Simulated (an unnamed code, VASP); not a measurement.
## MnS: VASP beside the unnamed code

```
Mn S
1.0
     0.00000    2.60450    2.60450
     2.60450    0.00000    2.60450
     2.60450    2.60450    0.00000
Mn S
1 1
Cartesian
  0.0000 0.0000 0.0000
  2.6045 2.6045 2.6045
```

Alike in both runs: task single point; functional PBE; k mesh 9 × 9 × 9; occupations gaussian, width 0.014 eV; collinear spin.

|  | VASP | unnamed code |
| --- | --- | --- |
| version | VASP 6.6.1 | unnamed code |
| potentials or method | VASP PAW PBE potentials, release 64 (Mn_pv, S) | unnamed-code PAW |
| plane-wave cutoff (eV) | 520 | 420 |
| valence electrons in the cell | 19 | 21 |

|  | VASP | unnamed code | unnamed code less VASP |
| --- | --- | --- | --- |
| gap on the k mesh at the Fermi level (eV) | none | none | - |
| pressure (GPa) | -2.9 | -2.8 | +0.02 |
| net moment per atom (μB) | 2.36 | 2.36 | 0.000 |
| size of the moment on the site where the two differ most (μB) | 4.26 | 4.21 | -0.047 |

Site moments also hang on the region over which each program counts them. A gap of «none» marks a metal or a gap that the smearing closes. VASP's potentials hold 19 valence electrons a cell and the unnamed code's 21, so a difference there can come from the potentials and not from the codes.

Time and hardware:

- unnamed code: 1.6 s of wall time on 2 threads of an Arm Neoverse V2, started by `dft run input.yaml --threads 2 --pin off --max-ram 5632MiB --backend cpu --events-out ev --progress --plain --runs-dir out`.

Each time is that of a single run on a host shared with other jobs, which can slow it. A run may also have computed things that aren't shown. The unnamed code was a development build.
